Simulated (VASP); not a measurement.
# Fe (Fm-3m) in VASP: notebook, part 2 of 3

VASP 6.6.1. The steps go on from the part before.

### 4 Electric field gradients, PBE, collinear spin, ferromagnetic start

This run uses another cell than the first one, of 10.56 Å³/atom, 1.063 times its volume.

The input, INCAR:

```
PREC = Accurate
ENCUT = 520
EDIFF = 1E-8
ISMEAR = -1
SIGMA = 0.05
LREAL = False
LASPH = True
NELM = 150
ALGO = Normal
ISIF = 2
LWAVE = False
LCHARG = False
ISPIN = 2
MAGMOM = 3
LORBIT = 11
LMAXMIX = 4
GGA = PE
LEFG = True
NBANDS = 14
```

The input, KPOINTS:

```
Automatic mesh
0
Gamma
  18 18 18
```

The input, POSCAR:

```
Fe
1.0
    0.0000000000      1.7413206381      1.7413206381
    1.7413206381      0.0000000000      1.7413206381
    1.7413206381      1.7413206381      0.0000000000
Fe
1
Direct
    0.0000000000      0.0000000000      0.0000000000
```

Potentials or basis: VASP PAW PBE potentials, release 64 (Fe).

Launch:

```bash
> cat potpaw_PBE.64/Fe/POTCAR > POTCAR
> mpirun -np 1 vasp_std > vasp.out
```

OUTCAR:

```text
PREC = Accurate
   ENCUT = 520
   EDIFF = 1E-8
   ISMEAR = -1
   LREAL = False
   LASPH = True
   NELM = 150
   ISIF = 2
   ISPIN = 2
   LORBIT = 11
   GGA = PE

 ion  position               nearest neighbor table
   1  0.000  0.000  0.000-

  LATTYP: Found a face centered cubic cell.
 ALAT       =     3.4826412762

  Lattice vectors:

 A1 = (   0.0000000000,   1.7413206381,   1.7413206381)
[... 1046 lines left out ...]
  free  energy   TOTEN  =        -8.1018030904 eV

  energy  without entropy=       -8.0901268532  energy(sigma->0) =       -8.09596497

 Electric field gradients (V/A^2)
---------------------------------------------------------------------
 ion       V_xx      V_yy      V_zz      V_xy      V_xz      V_yz
---------------------------------------------------------------------
   1      -0.000    -0.000     0.000     0.001     0.001     0.001
---------------------------------------------------------------------

 Electric field gradients after diagonalization (V/A^2)
 (convention: |V_zz| > |V_xx| > |V_yy|)
----------------------------------------------------------------------
 ion       V_xx      V_yy      V_zz     asymmetry (V_yy - V_xx)/ V_zz
----------------------------------------------------------------------
   1      -0.001    -0.001     0.002       0.000
----------------------------------------------------------------------

           NMR quadrupolar parameters

 Cq : quadrupolar parameter    Cq=e*Q*V_zz/h
 eta: asymmetry parameters     (V_yy - V_xx)/ V_zz
 Q  : nuclear electric quadrupole moment in mb (millibarn)
----------------------------------------------------------------------
 ion       Cq(MHz)       eta       Q (mb)
----------------------------------------------------------------------
   1       0.000       0.000       1.000
----------------------------------------------------------------------

 total charge

# of ion       s       p       d       tot
------------------------------------------
    1        0.522   0.604   6.298   7.425

 magnetization (x)

# of ion       s       p       d       tot
------------------------------------------
    1       -0.006  -0.020   1.060   1.035
```

OSZICAR:

```text
N       E                     dE             d eps       ncg     rms          rms(c)
DAV:   1     0.224272566814E+02    0.22427E+02   -0.38365E+03 11964   0.716E+02
DAV:   2    -0.801970258579E+01   -0.30447E+02   -0.28117E+02 12012   0.131E+02
DAV:   3    -0.891398947140E+01   -0.89429E+00   -0.88540E+00 13098   0.231E+01
DAV:   4    -0.891671545294E+01   -0.27260E-02   -0.27257E-02 12924   0.117E+00
DAV:   5    -0.891672667493E+01   -0.11222E-04   -0.11222E-04 13224   0.765E-02    0.131E+01
DAV:   6    -0.817513709835E+01    0.74159E+00   -0.98471E+00 14022   0.364E+01    0.279E+00
DAV:   7    -0.811678874812E+01    0.58348E-01   -0.39086E-01 13142   0.711E+00    0.213E+00
DAV:   8    -0.810842950068E+01    0.83592E-02   -0.82101E-03 14466   0.691E-01    0.706E-01
DAV:   9    -0.810275369730E+01    0.56758E-02   -0.81519E-03 13820   0.546E-01    0.237E-01
DAV:  10    -0.810179843207E+01    0.95527E-03   -0.87624E-04 13810   0.229E-01    0.108E-01
DAV:  11    -0.810180435483E+01   -0.59228E-05   -0.54397E-05 13320   0.630E-02    0.470E-02
DAV:  12    -0.810180302152E+01    0.13333E-05   -0.66916E-06 14632   0.194E-02    0.661E-03
DAV:  13    -0.810180298297E+01    0.38549E-07   -0.15412E-06 15198   0.857E-03    0.563E-03
DAV:  14    -0.810180309499E+01   -0.11202E-06   -0.12250E-07 13646   0.269E-03    0.234E-03
DAV:  15    -0.810180309038E+01    0.46030E-08   -0.16337E-08  7894   0.996E-04
   1 F= -.81018031E+01 E0= -.80959650E+01  d E =-.116762E-01  mag=     1.0457
```

It took 50 s on 1 thread of Intel Xeon Platinum 8124M at 3.00GHz (Skylake/Cascade Lake), shared host; peak memory 0.16 GiB.

What came out:

```
Free energy                                           : -8.1018 eV
Pressure                                              : -0.2 GPa
Net moment                                            : 1.05 μB per cell
Site moments                                          : Fe +1.03 μB
Valence electrons inside the program's atomic spheres : Fe 7.42
```

Levels at points of the mesh, in eV from the Fermi level:
Spin up:
```csv
k point,band 2,band 3,band 4,band 5,band 6,band 7
"(0.00, 0.00, 0.00)",-1.96,-1.96,-1.96,-0.90,-0.90,23.03
"(0.50, 0.00, 0.00)",-2.27,-2.27,0.04,0.35,0.35,7.69
"(0.50, 0.50, 0.00)",-4.35,0.06,0.76,0.76,3.02,10.92
```
Spin down:
| k point | band 2 | band 3 | band 4 | band 5 | band 6 | band 7 |
| --- | --- | --- | --- | --- | --- | --- |
| (0.00, 0.00, 0.00) | -1.25 | -1.25 | -1.25 | 0.72 | 0.72 | 22.86 |
| (0.50, 0.00, 0.00) | -1.12 | -1.12 | 0.13 | 1.52 | 1.52 | 8.24 |
| (0.50, 0.50, 0.00) | -3.79 | 1.59 | 1.59 | 1.75 | 3.12 | 11.75 |

Caveat: without QUAD_EFG the Cq values of the log hold for a quadrupole moment of 1 mb, not for the nuclei.

### 5 Electric field gradients, PBE, collinear spin, ferromagnetic start (volume scaled by 1.02)

The input, INCAR:

```
SYSTEM = Fe
  ALGO = Normal
  EDIFF = 1E-8
  ENCUT = 520
  GGA = PE
  ISIF = 2
  ISMEAR = -1
  ISPIN = 2
  LASPH = .True.
  LCHARG = .False.
  LEFG = .True.
  LMAXMIX = 4
  LORBIT = 11
  LREAL = .False.
  LWAVE = .False.
  MAGMOM = 3
  NBANDS = 14
  NELM = 150
  PREC = Accurate
  SIGMA = 0.05
```

The input, KPOINTS:

```
k-points
0
Gamma
  18 18 18
  0 0 0
```

The input, POSCAR:

```
Fe
1.0
    0.0000000000      1.7528528989      1.7528528989
    1.7528528989      0.0000000000      1.7528528989
    1.7528528989      1.7528528989      0.0000000000
Fe
1
Direct
    0.0000000000      0.0000000000      0.0000000000
```

Potentials or basis: VASP PAW PBE potentials, release 64 (Fe).

Launch:

```bash
> cat potpaw_PBE.64/Fe/POTCAR > POTCAR
> mpirun -np 1 vasp_std > vasp.out
```

OUTCAR:

```text
SYSTEM = Fe
   EDIFF = 1E-8
   ENCUT = 520
   GGA = PE
   ISIF = 2
   ISMEAR = -1
   ISPIN = 2
   LASPH = .True.
   LORBIT = 11
   LREAL = .False.
   NELM = 150
   PREC = Accurate

 ion  position               nearest neighbor table
   1  0.000  0.000  0.000-

  LATTYP: Found a face centered cubic cell.
 ALAT       =     3.5057057978

  Lattice vectors:

 A1 = (   0.0000000000,   1.7528528989,   1.7528528989)
 A2 = (   1.7528528989,   0.0000000000,   1.7528528989)
 A3 = (   1.7528528989,   1.7528528989,   0.0000000000)

Analysis of symmetry for initial positions (statically):
=====================================================================
 Subroutine PRICEL returns:
 Original cell was already a primitive cell.

 Routine SETGRP: Setting up the symmetry group for a
 face centered cubic supercell.

 Subroutine GETGRP returns: Found 48 space group operations
 (whereof 48 operations were pure point group operations)
 out of a pool of 48 trial point group operations.

The static configuration has the point symmetry O_h .

Analysis of symmetry for dynamics (positions and initial velocities):
=====================================================================
 Subroutine PRICEL returns:
 Original cell was already a primitive cell.

 Routine SETGRP: Setting up the symmetry group for a
 face centered cubic supercell.

 Subroutine GETGRP returns: Found 48 space group operations
 (whereof 48 operations were pure point group operations)
 out of a pool of 48 trial point group operations.

The dynamic configuration has the point symmetry O_h .

Analysis of structural, dynamic, and magnetic symmetry:
=====================================================================
 Subroutine PRICEL returns:
 Original cell was already a primitive cell.

 Routine SETGRP: Setting up the symmetry group for a
 face centered cubic supercell.

 Subroutine GETGRP returns: Found 48 space group operations
 (whereof 48 operations were pure point group operations)
 out of a pool of 48 trial point group operations.

The overall configuration has the point symmetry O_h .

 Subroutine INISYM returns: Found 48 space group operations
 (whereof 48 operations are pure point group operations),
 and found     1 'primitive' translations

----------------------------------------------------------------------------------------

                                     Primitive cell

  volume of cell :      10.7713

  direct lattice vectors                    reciprocal lattice vectors
     0.000000000  1.752852899  1.752852899    -0.285249264  0.285249264  0.285249264
     1.752852899  0.000000000  1.752852899     0.285249264 -0.285249264  0.285249264
     1.752852899  1.752852899  0.000000000     0.285249264  0.285249264 -0.285249264

  length of vectors
     2.478908342  2.478908342  2.478908342     0.494066219  0.494066219  0.494066219

  position of ions in fractional coordinates (direct lattice)
     0.000000000  0.000000000  0.000000000

  ion indices of the primitive-cell ions
   primitive index   ion index
                 1           1

----------------------------------------------------------------------------------------

 KPOINTS: k-points

Automatic generation of k-mesh.
 Grid dimensions read from file:
 generate k-points for:   18   18   18

 Generating k-lattice:

[... 111 lines left out ...]
 cond. band min:       6.3606678046   @ k =   0.5000   0.2222   0.1111
 fundamental gap:      0.0197849178
 Fermi energy:         6.3606319749

 spin component 1

 k-point     1 :       0.0000    0.0000    0.0000
  band No.  band energies     occupation
      1      -2.3481      1.00000
      2       4.4295      1.00000
      3       4.4295      1.00000
      4       4.4295      1.00000
      5       5.4371      1.00000
      6       5.4371      1.00000
      7      29.2316      0.00000
      8      34.1395      0.00000
      9      34.1395      0.00000
     10      34.1395      0.00000
     11      37.4961      0.00000
     12      37.4961      0.00000
     13      37.4961      0.00000
     14      39.5255      0.00000
[... 379 lines left out ...]
      3       4.5372      1.00000
      4       4.6007      1.00000
      5       5.4873      1.00000
      6       5.9054      0.99989
      7      22.4061      0.00000
      8      28.5944      0.00000
      9      32.0511      0.00000
     10      34.5340      0.00000
     11      36.6924      0.00000
     12      36.7644      0.00000
     13      41.0729      0.00000
     14      43.0057      0.00000

 [... further k-points ...]

 spin component 2

 k-point     1 :       0.0000    0.0000    0.0000
  band No.  band energies     occupation
      1      -2.2357      1.00000
      2       5.2025      1.00000
      3       5.2026      1.00000
      4       5.2026      1.00000
      5       7.1382      0.00000
      6       7.1383      0.00000
      7      29.0473      0.00000
      8      34.4303      0.00000
      9      34.4303      0.00000
     10      34.4303      0.00000
     11      37.7286      0.00000
     12      37.7286      0.00000
     13      37.7287      0.00000
     14      39.1573      0.00000
[... 379 lines left out ...]
      3       5.5576      1.00000
      4       5.6223      1.00000
      5       6.9104      0.00002
      6       7.3460      0.00000
      7      22.7097      0.00000
      8      28.6444      0.00000
      9      32.2407      0.00000
     10      34.8692      0.00000
     11      36.7813      0.00000
     12      37.0487      0.00000
     13      41.1772      0.00000
     14      43.4984      0.00000

 [... further k-points ...]

------------------------ aborting loop because EDIFF is reached ----------------------------------------

  FORCE on cell =-STRESS in cart. coord.  units (eV):
  Direction    XX          YY          ZZ          XY          YZ          ZX
  --------------------------------------------------------------------------------------
  -------------------------------------------------------------------------------------
  Total       -0.2865069     -0.2865069     -0.2865069      0.0000000     -0.0000000      0.0000000
  in kB      -42.6166424    -42.6166424    -42.6166424      0.0000000     -0.0000000      0.0000000
  external PRESSURE =     -42.6166424 kB  Pullay stress =       0.0000000 kB

 VOLUME and BASIS-vectors are now :
 -----------------------------------------------------------------------------
  energy-cutoff  :      520.00
  volume of cell :       10.77
      direct lattice vectors                 reciprocal lattice vectors
     0.000000000  1.752852899  1.752852899    -0.285249264  0.285249264  0.285249264
     1.752852899  0.000000000  1.752852899     0.285249264 -0.285249264  0.285249264
     1.752852899  1.752852899  0.000000000     0.285249264  0.285249264 -0.285249264

 POSITION                                       TOTAL-FORCE (eV/Angst)
 -----------------------------------------------------------------------------------
      0.00000      0.00000      0.00000         0.000000     -0.000000     -0.000000
 -----------------------------------------------------------------------------------
    total drift:                                0.000000     -0.000000      0.000000

  FREE ENERGIE OF THE ION-ELECTRON SYSTEM (eV)
  ---------------------------------------------------
  free  energy   TOTEN  =        -8.0988177151 eV

  energy  without entropy=       -8.0869172870  energy(sigma->0) =       -8.09286750

 Electric field gradients (V/A^2)
---------------------------------------------------------------------
 ion       V_xx      V_yy      V_zz      V_xy      V_xz      V_yz
---------------------------------------------------------------------
   1      -0.000    -0.000    -0.000     0.001     0.001     0.001
---------------------------------------------------------------------

 Electric field gradients after diagonalization (V/A^2)
 (convention: |V_zz| > |V_xx| > |V_yy|)
----------------------------------------------------------------------
 ion       V_xx      V_yy      V_zz     asymmetry (V_yy - V_xx)/ V_zz
----------------------------------------------------------------------
   1      -0.001    -0.001     0.002       0.000
----------------------------------------------------------------------

           NMR quadrupolar parameters

 Cq : quadrupolar parameter    Cq=e*Q*V_zz/h
 eta: asymmetry parameters     (V_yy - V_xx)/ V_zz
 Q  : nuclear electric quadrupole moment in mb (millibarn)
----------------------------------------------------------------------
 ion       Cq(MHz)       eta       Q (mb)
----------------------------------------------------------------------
   1       0.000       0.000       1.000
----------------------------------------------------------------------

 total charge

# of ion       s       p       d       tot
------------------------------------------
    1        0.512   0.585   6.281   7.378

 magnetization (x)

# of ion       s       p       d       tot
------------------------------------------
    1       -0.006  -0.022   1.131   1.102
```

Wall time 51 s (1 thread of Intel Xeon Platinum 8124M at 3.00GHz (Skylake/Cascade Lake), shared host); peak memory 0.16 GiB.

What came out:

| Quantity | Value |
| --- | --- |
| Free energy | -8.0988 eV |
| Pressure | -4.3 GPa |
| Net moment | 1.11 μB per cell |
| Site moments | Fe +1.10 μB |
| Valence electrons inside the program's atomic spheres | Fe 7.38 |

Caveat: the cell differs from its parent crystal (volume scaled by 1.02); without QUAD_EFG the Cq values of the log hold for a quadrupole moment of 1 mb, not for the nuclei.

[end of part 2 of 3]
